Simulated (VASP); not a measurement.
# TlNC in VASP: single point with PBE

Aim: the single point of TlNC with PBE.

Everything below comes from runs of VASP 6.6.1. Logs are shortened: lines on timing, memory, paths and dates and some standing lists are left out, and cuts for length are marked.

### Step 1. The cell of the first run

The cell holds a molecule in a box, 3 atoms: a = 9.000 Å, b = 9.000 Å, c = 12.500 Å, α = 90.00°, β = 90.00°, γ = 90.00°.

### Step 2. Single point, PBE, non-collinear spin, zero start, spin-orbit coupling

INCAR

```
ALGO     = Normal         # electronic algorithm
EDIFF    = 1E-6           # SCF threshold, eV
ENCUT    = 1000           # plane-wave cutoff, eV
GGA      = PE             # functional
GGA_COMPAT= F            
ISIF     = 2              # what is computed and relaxed
ISMEAR   = 0              # smearing method
LASPH    = T              # aspherical terms in the spheres
LCHARG   = F              # write CHGCAR
LORBIT   = 11             # projections on sites
LORBMOM  = T            
LREAL    = F              # projectors in reciprocal space
LSORBIT  = T              # spin-orbit coupling
LWAVE    = F              # write WAVECAR
MAGMOM   = 0 0 0 0 0 0 0 0 0 # initial moments
NBANDS   = 35             # bands
NELM     = 200            # most SCF steps
NELMDL   = -8           
PREC     = Accurate       # precision mode
SIGMA    = 0.01           # smearing width, eV
```

KPOINTS

```
k-points
0
Gamma
  1 1 1
```

POSCAR

```
TlCN
1.0
    9.0000000000      0.0000000000      0.0000000000
    0.0000000000      9.0000000000      0.0000000000
    0.0000000000      0.0000000000     12.5000000000
Tl N C
1 1 1
Direct
    0.5000000000      0.5000000000      0.3600000000
    0.5000000000      0.5000000000      0.5442240000
    0.5000000000      0.5000000000      0.6398048000
```

Potentials or basis: VASP PAW PBE potentials, release 64 (Tl_d, N_h, C_h).

Started as:

```sh
cat potpaw_PBE.64/Tl_d/POTCAR potpaw_PBE.64/N_h/POTCAR potpaw_PBE.64/C_h/POTCAR > POTCAR
mpirun -np 1 vasp_ncl > vasp.out
```

OUTCAR:

```text
EDIFF = 1E-6
   ENCUT = 1000
   GGA = PE
   ISIF = 2
   ISMEAR = 0
   LASPH = T
   LORBIT = 11
   LREAL = F
   LSORBIT = T
   NELM = 200
   NELMDL = -8
   PREC = Accurate

 ion  position               nearest neighbor table
   1  0.500  0.500  0.360-   2 2.30
   2  0.500  0.500  0.544-   3 1.19   1 2.30
   3  0.500  0.500  0.640-   2 1.19

  LATTYP: Found a simple tetragonal cell.
 ALAT       =     9.0000000000
 C/A-ratio  =     1.3888888889

  Lattice vectors:

 A1 = (   9.0000000000,   0.0000000000,   0.0000000000)
 A2 = (   0.0000000000,   9.0000000000,   0.0000000000)
 A3 = (   0.0000000000,   0.0000000000,  12.5000000000)

Analysis of symmetry for initial positions (statically):
=====================================================================
 Subroutine PRICEL returns:
 Original cell was already a primitive cell.

 Routine SETGRP: Setting up the symmetry group for a
 simple tetragonal supercell.

 Subroutine GETGRP returns: Found  8 space group operations
 (whereof  8 operations were pure point group operations)
 out of a pool of 16 trial point group operations.

The static configuration has the point symmetry C_4v.

Analysis of symmetry for dynamics (positions and initial velocities):
=====================================================================
 Subroutine PRICEL returns:
 Original cell was already a primitive cell.

 Routine SETGRP: Setting up the symmetry group for a
 simple tetragonal supercell.

 Subroutine GETGRP returns: Found  8 space group operations
 (whereof  8 operations were pure point group operations)
 out of a pool of 16 trial point group operations.

The dynamic configuration has the point symmetry C_4v.

Analysis of structural, dynamic, and magnetic symmetry:
=====================================================================
 Subroutine PRICEL returns:
 Original cell was already a primitive cell.

 Routine SETGRP: Setting up the symmetry group for a
 simple tetragonal supercell.

 Subroutine GETGRP returns: Found  8 space group operations
 (whereof  8 operations were pure point group operations)
 out of a pool of 16 trial point group operations.

The overall configuration has the point symmetry C_4v.

 Subroutine INISYM returns: Found  8 space group operations
 (whereof  8 operations are pure point group operations),
 and found     1 'primitive' translations

----------------------------------------------------------------------------------------

                                     Primitive cell

  volume of cell :    1012.5000

  direct lattice vectors                    reciprocal lattice vectors
     9.000000000  0.000000000  0.000000000     0.111111111  0.000000000  0.000000000
     0.000000000  9.000000000  0.000000000     0.000000000  0.111111111  0.000000000
     0.000000000  0.000000000 12.500000000     0.000000000  0.000000000  0.080000000

  length of vectors
     9.000000000  9.000000000 12.500000000     0.111111111  0.111111111  0.080000000

  position of ions in fractional coordinates (direct lattice)
     0.500000000  0.500000000  0.360000000
     0.500000000  0.500000000  0.544224000
     0.500000000  0.500000000  0.639804800

  ion indices of the primitive-cell ions
   primitive index   ion index
                 1           1
                 2           2
                 3           3

----------------------------------------------------------------------------------------

 KPOINTS: k-points

Automatic generation of k-mesh.
 Grid dimensions read from file:
 generate k-points for:    1    1    1

 Generating k-lattice:

  Cartesian coordinates                     Fractional coordinates (reciprocal lattice)
     0.111111111  0.000000000  0.000000000     1.000000000  0.000000000  0.000000000
     0.000000000  0.111111111  0.000000000     0.000000000  1.000000000  0.000000000
     0.000000000  0.000000000  0.080000000     0.000000000  0.000000000  1.000000000

  Length of vectors
     0.111111111  0.111111111  0.080000000

  Shift w.r.t. Gamma in fractional coordinates (k-lattice)
     0.000000000  0.000000000  0.000000000

 Subroutine IBZKPT returns following result:
 ===========================================

 Found      1 irreducible k-points:
[... 32 lines left out ...]
   PSTRESS=    0.0 pullay stress
   NELECT =      22.0000    total number of electrons
   NUPDOWN=      -1.0000    fix difference up-down
   EMIN   =  10.00;   EMAX   =-10.00  energy-range for DOS
   EFERMI =   0.00;   METHOD = LEGACY
   ISMEAR =     0;   SIGMA  =   0.01  broadening in eV -4-tet -1-fermi 0-gaus
   EFERMI_NEDOS =   21; number of points for ismear=-14 and -15
   IALGO  =     38    algorithm
   IMIX   =      4    mixing-type and parameters
     AMIX     =   0.40;   BMIX     =  1.00
     AMIX_MAG =   1.60;   BMIX_MAG =  1.00
  volume/ion in A,a.u.               =     337.50      2277.56
  Fermi-wavevector in a.u.,A,eV,Ry     =   0.456826  0.863276  2.839398  0.208690
  Thomas-Fermi vector in A             =   1.441217
   LORBIT       =     11    0 simple, 1 ext, 2 COOP (PROOUT), +10 PAW based schemes
   GGA     = PE    functional components
   LHFCALC =     F    Hartree Fock is set to
   AEXX    =    0.0000 exact exchange contribution
   IVDW    =     0    specifies the selected vdW correction
   LEPSILON=     F    determine dielectric tensor
   LRPA    =     F    only Hartree local field effects (RPA)
 Gauss-broadening in eV      SIGMA  =   0.01
  energy-cutoff  :     1000.00
  volume of cell :     1012.50
 maximum number of plane-waves:    145338
 NGX is ok and might be reduce to    96
   NGX = 47   NGY = 47   NGZ = 65

 number of electron      22.0000000 magnetization      -0.0000000     -0.0000000     -0.0000000

 number of electron      22.0000000 magnetization      -0.0000000      0.0000000      0.0000000

 number of electron      22.0000000 magnetization       0.0000000      0.0000000      0.0000000

 number of electron      22.0000000 magnetization       0.0000000     -0.0000000     -0.0000000

 Free energy of the ion-electron system (eV)
  ---------------------------------------------------
  ext. energy  EPLUGINS =         0.00000000
  ---------------------------------------------------
  free energy    TOTEN  =       -17.68233245 eV

  energy without entropy =      -17.68233245  energy(sigma->0) =      -17.68233245

 E-fermi :  -5.3582     XC(G=0):  -1.2715

 val. band max:       -5.4445557003   @ k =   0.0000   0.0000   0.0000
 cond. band min:      -2.8586069682   @ k =   0.0000   0.0000   0.0000
 fundamental gap:      2.5859487322
 Fermi energy:        -5.3582269496

 k-point     1 :       0.0000    0.0000    0.0000
  band No.  band energies     occupation
      1     -20.7746      1.00000
      2     -20.7746      1.00000
      3     -17.3317      1.00000
      4     -17.3317      1.00000
      5     -17.1690      1.00000
      6     -17.1690      1.00000
[... 26 lines left out ...]
     33       1.0218      0.00000
     34       1.0218      0.00000
 [bands above 34 left out]

------------------------ aborting loop because EDIFF is reached ----------------------------------------

  FORCE on cell =-STRESS in cart. coord.  units (eV):
  Direction    XX          YY          ZZ          XY          YZ          ZX
  --------------------------------------------------------------------------------------
  -------------------------------------------------------------------------------------
  Total        0.0641283      0.0641283     -1.6115223      0.0000000      0.0000000      0.0000000
  in kB        0.1014765      0.1014765     -2.5500686      0.0000000      0.0000000      0.0000000
  external PRESSURE =      -0.7823719 kB  Pullay stress =       0.0000000 kB

 VOLUME and BASIS-vectors are now :
 -----------------------------------------------------------------------------
  energy-cutoff  :     1000.00
  volume of cell :     1012.50
      direct lattice vectors                 reciprocal lattice vectors
     9.000000000  0.000000000  0.000000000     0.111111111  0.000000000  0.000000000
     0.000000000  9.000000000  0.000000000     0.000000000  0.111111111  0.000000000
     0.000000000  0.000000000 12.500000000     0.000000000  0.000000000  0.080000000

 POSITION                                       TOTAL-FORCE (eV/Angst)
 -----------------------------------------------------------------------------------
      4.50000      4.50000      4.50000         0.000000     -0.000000      0.123955
      4.50000      4.50000      6.80280         0.000000      0.000000      0.814174
      4.50000      4.50000      7.99756         0.000000      0.000000     -0.938130
 -----------------------------------------------------------------------------------
    total drift:                                0.000000      0.000000     -0.000125

  FREE ENERGIE OF THE ION-ELECTRON SYSTEM (eV)
  ---------------------------------------------------
  free  energy   TOTEN  =       -17.6823324483 eV

  energy  without entropy=      -17.6823324483  energy(sigma->0) =      -17.68233245

 orbital moment (x)

 # of ion     p       d       tot
 ----------------------------------------
  1         0.000  -0.000  -0.000
  2         0.000   0.000   0.000
  3         0.000   0.000   0.000
 ----------------------------------------
            0.000  -0.000  -0.000

 orbital moment (y)

 # of ion     p       d       tot
 ----------------------------------------
  1         0.000   0.000   0.000
  2         0.000   0.000   0.000
  3         0.000   0.000   0.000
 ----------------------------------------
            0.000   0.000   0.000

 orbital moment (z)

 # of ion     p       d       tot
 ----------------------------------------
  1         0.000   0.000   0.000
  2         0.000   0.000   0.000
  3         0.000   0.000   0.000
 ----------------------------------------
            0.000   0.000   0.000

 Spin-Orbit-Coupling matrix elements

 Ion:    1  E_soc:     -0.4273567
 l=   1
     0.0000000    -0.0299749    -0.0087830
    -0.0299749     0.0000000    -0.0299749
    -0.0087830    -0.0299749     0.0000000
 l=   2
     0.0000000    -0.0096870     0.0000000    -0.0096870    -0.0387627
    -0.0096870     0.0000000    -0.0288832    -0.0096680    -0.0096872
     0.0000000    -0.0288832     0.0000000    -0.0288832     0.0000000
    -0.0096870    -0.0096680    -0.0288832     0.0000000    -0.0096872
    -0.0387627    -0.0096872     0.0000000    -0.0096872     0.0000000
 l=   3
     0.0000000     0.0000000     0.0000000     0.0000000     0.0000000     0.0000000     0.0000000
     0.0000000     0.0000000     0.0000000     0.0000000     0.0000000     0.0000000     0.0000000
     0.0000000     0.0000000     0.0000000     0.0000000     0.0000000     0.0000000     0.0000000
     0.0000000     0.0000000     0.0000000     0.0000000     0.0000000     0.0000000     0.0000000
[... 29 lines left out ...]
 l=   2
     0.0000000     0.0000000     0.0000000     0.0000000     0.0000000
     0.0000000     0.0000000     0.0000000     0.0000000     0.0000000
     0.0000000     0.0000000     0.0000000     0.0000000     0.0000000
     0.0000000     0.0000000     0.0000000     0.0000000     0.0000000
     0.0000000     0.0000000     0.0000000     0.0000000     0.0000000
 l=   3
     0.0000000     0.0000000     0.0000000     0.0000000     0.0000000     0.0000000     0.0000000
     0.0000000     0.0000000     0.0000000     0.0000000     0.0000000     0.0000000     0.0000000
     0.0000000     0.0000000     0.0000000     0.0000000     0.0000000     0.0000000     0.0000000
     0.0000000     0.0000000     0.0000000     0.0000000     0.0000000     0.0000000     0.0000000
     0.0000000     0.0000000     0.0000000     0.0000000     0.0000000     0.0000000     0.0000000
     0.0000000     0.0000000     0.0000000     0.0000000     0.0000000     0.0000000     0.0000000
     0.0000000     0.0000000     0.0000000     0.0000000     0.0000000     0.0000000     0.0000000

 total charge

# of ion       s       p       d       tot
------------------------------------------
    1        1.263   0.191   9.675  11.129
    2        0.753   1.534   0.000   2.287
    3        0.553   0.857   0.000   1.410
--------------------------------------------------
tot          2.570   2.581   9.675  14.826

 magnetization (x)

# of ion       s       p       d       tot
------------------------------------------
    1        0.000   0.000   0.000   0.000
    2        0.000   0.000   0.000   0.000
    3        0.000   0.000   0.000   0.000
--------------------------------------------------
tot          0.000   0.000   0.000   0.000

 magnetization (y)

# of ion       s       p       d       tot
------------------------------------------
    1       -0.000   0.000  -0.000  -0.000
    2        0.000   0.000   0.000   0.000
    3       -0.000  -0.000   0.000  -0.000
--------------------------------------------------
tot         -0.000  -0.000  -0.000  -0.000

 magnetization (z)

# of ion       s       p       d       tot
------------------------------------------
    1        0.000   0.000  -0.000  -0.000
    2        0.000   0.000   0.000   0.000
    3        0.000   0.000   0.000   0.000
--------------------------------------------------
tot          0.000   0.000  -0.000   0.000
```

Run time: 36 min. Hardware: 1 thread of AMD EPYC 7R13 (Zen 3), shared host; peak memory 6.4 GiB.

Results:

```
Free energy                                           : -17.6823 eV
Largest force                                         : 0.938 eV/Å
Net moment                                            : 0.00 μB per cell
Valence electrons inside the program's atomic spheres : Tl 11.13; N 2.29; C 1.41
```

Forces in eV/Å, atoms in the order of the input:
```
Tl   0.000  0.000  0.124
N    0.000  0.000  0.814
C    0.000  0.000 -0.938
```

Moments on the atoms (μB; x, y, z):
```
Tl  0.00 0.00 0.00
N   0.00 0.00 0.00
C   0.00 0.00 0.00
```
